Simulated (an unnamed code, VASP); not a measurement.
**Ti in VASP and in the unnamed code**

Contents of INCAR:

```
PREC = Accurate
ENCUT = 520
EDIFF = 1E-6
ISMEAR = 0
SIGMA = 0.15
LREAL = F
LASPH = T
NELM = 80
ALGO = Fast
ISIF = 2
LWAVE = F
LCHARG = F
NBANDS = 25
```

File KPOINTS:

```
Automatic mesh
0
Gamma
  12 12 14
```

File POSCAR:

```
Ti
1.0
    4.4510581778      0.0000000000      0.0000000000
   -2.2255290889      3.8547294557      0.0000000000
    0.0000000000      0.0000000000      2.7704392760
Ti
3
Direct
   -0.0294986034      0.0000000000      0.0000000000
    0.3480826350      0.6666666667      0.5000000000
    0.6814159684      0.3333333333      0.5000000000
```

Input for the unnamed code:

```yaml
crystal:
  lattice:
    - [4.4510581778, 0.0, 0.0]
    - [-2.2255290889, 3.8547294557, 0.0]
    - [0.0, 0.0, 2.770439276]
  atoms:
    - { symbol: Ti, position: [-0.0294986034, 0.0, 0.0] }
    - { symbol: Ti, position: [0.348082635, 0.6666666667, 0.5] }
    - { symbol: Ti, position: [0.6814159684, 0.3333333333, 0.5] }
basis:
  ecutwfc: 520.0
kpoints:
  mp_grid: { grid: [12, 12, 14] }
hamiltonian:
  xc: lda
  pseudopotentials: { kind: paw, paw: { folder: soft_1 } }
scf:
  occupations: { method: gaussian, width: 0.15 }
output:
  forces: true
  stress: true
  eigenvalues: true
```

Change from the starting cell: mode 4 frozen in at +0.000 Å and mode 5 at -0.131 Å (largest displacements).

Alike in both runs: task single point; functional LDA; k mesh 12 × 12 × 14; occupations gaussian, width 0.15 eV; no spin polarisation.

|  | VASP | unnamed code |
| --- | --- | --- |
| version | VASP 6.6.1 | unnamed code |
| potentials or method | VASP PAW LDA potentials, release 64 (Ti_sv) | scalar-relativistic, plane waves, PAW |
| plane-wave cutoff (eV) | 520 | 520 |
| valence electrons in the cell | 36 | 36 |

The unnamed code gave:

* gap on the k mesh at the Fermi level (eV): none
* pressure (GPa): 1.2
* traceless stress, the component that is largest in VASP (GPa): -1.09
* rms of the force components (eV/Å): 0.369

Problem. What did VASP give for the same quantities?

Solution. gap on the k mesh at the Fermi level (eV): none; pressure (GPa): 1.0; traceless stress, the component that is largest in VASP (GPa): -1.09; rms of the force components (eV/Å): 0.367.

The unnamed code warns that its potentials were made for another functional, while VASP's fit it. LDA's correlation is that of Perdew and Zunger in VASP and of Perdew and Wang (1992) in the unnamed code. Atom by atom the forces differ by 0.002 eV/Å (rms over components). A gap of «none» marks a metal or a gap that the smearing closes.

Run times:

|  | VASP | unnamed code |
| --- | --- | --- |
| wall time | not given | 43 s |
| run on | 1 core | 2 threads |
| processor | Intel Xeon Platinum 8375C (Ice Lake) | Arm Neoverse N1 |
| launch command | `mpirun -np 1 vasp_std > vasp.out` | `dft run input.yaml --threads 2 --pin off --max-ram 4096MiB --backend cpu --events-out ev --progress --plain --runs-dir out` |

Each run was timed once on a shared host, so it is rough. A time includes anything else that the run computed. The unnamed code was a development build.
